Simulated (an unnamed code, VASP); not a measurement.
## Two plane-wave programs on MoSeS

File INCAR:

```
PREC = Accurate
ENCUT = 400
EDIFF = 1E-6
ISMEAR = 0
SIGMA = 0.04
LREAL = False
LASPH = True
NELM = 120
ALGO = Normal
ISIF = 2
LWAVE = False
LCHARG = True
LDIPOL = True
IDIPOL = 3
DIPOL = 0.5 0.5 0.641
GGA = PS
IVDW = 12
LELF = True
LVHAR = True
LVACPOTAV = True
NBANDS = 20
GGA_COMPAT = False
NELMDL = -8
```

The input KPOINTS:

```
Automatic mesh
0
Gamma
  12 12 1
```

Contents of POSCAR:

```
MoSeS
1.0
    3.1756117383      0.0000000000      0.0000000000
   -1.5878058692      2.7501604379      0.0000000000
    0.0000000000      0.0000000000     25.1298154914
S Mo Se
1 1 1
Direct
    0.3333333333      0.6666666667      0.5772575089
    0.6666666667      0.3333333333      0.6394608217
    0.3333333333      0.6666666667      0.7073794054
```

Input for the unnamed code:

```yaml
crystal:
  lattice:
    - [3.1756117383, 0.0, 0.0]
    - [-1.5878058692, 2.7501604379, 0.0]
    - [0.0, 0.0, 25.1298154914]
  atoms:
    - { symbol: S, position: [0.3333333333, 0.6666666667, 0.5772575089] }
    - { symbol: Mo, position: [0.6666666667, 0.3333333333, 0.6394608217] }
    - { symbol: Se, position: [0.3333333333, 0.6666666667, 0.7073794054] }
basis:
  ecutwfc: 420
kpoints:
  mp_grid: { grid: [12, 12, 1] }
hamiltonian:
  xc: pbesol
  dispersion: d3bj
  pseudopotentials: { kind: paw, paw: { folder: soft_1 } }
scf:
  occupations: { method: gaussian, width: 0.04 }
  n_extra_bands: 7
  max_iter: 160
output:
  forces: true
  eigenvalues: true
  write_density: true
  write_potential: true
  elf: true
  volumetric_format: npy
efield:
  axis: 3
  dipole_correction: true
```

Alike in both runs: task single point; functional PBEsol; dispersion D3(BJ); k mesh 12 × 12 × 1; occupations gaussian, width 0.04 eV; no spin polarisation.

|  | VASP | unnamed code |
| --- | --- | --- |
| version | VASP 6.6.1 | unnamed code |
| potentials or method | VASP PAW PBE potentials, release 64 (S, Mo_sv, Se), cutoff 400 eV | scalar-relativistic, plane waves, PAW |
| valence electrons in the cell | 26 | 36 |

The unnamed code gave:

| Property | Result |
| --- | --- |
| gap on the k mesh at the Fermi level (eV) | 1.66 |
| least direct gap on the mesh (eV) | 1.82 |
| rms of the force components (eV/Å) | 0.234 |

Task: Estimate VASP's values.

Result: gap on the k mesh at the Fermi level (eV): 1.67; least direct gap on the mesh (eV): 1.82; rms of the force components (eV/Å): 0.241.

VASP's potentials were made for PBE, not for PBEsol, and the unnamed code warns of the same on its side. Atom by atom the forces differ by 0.023 eV/Å (rms over components). VASP's potentials hold 26 valence electrons a cell and the unnamed code's 36, so a difference there can come from the potentials and not from the codes.

Cost of the runs:

|  | unnamed code | VASP |
| --- | --- | --- |
| wall time | 12 s | not given |
| run on | 2 threads | 1 core |
| processor | Intel Xeon Platinum 8259CL (Skylake/Cascade Lake) | Intel Xeon 8259CL |
| launch command | `dft run input.yaml --threads 2 --pin off --max-ram 5120MiB --backend cpu --events-out ev --progress --plain --runs-dir out` | `mpirun -np 1 vasp_std > vasp.out` |

Each run was timed once on a host shared with other jobs, which can slow it. A run may also have computed things that aren't shown. The unnamed code was a development build.
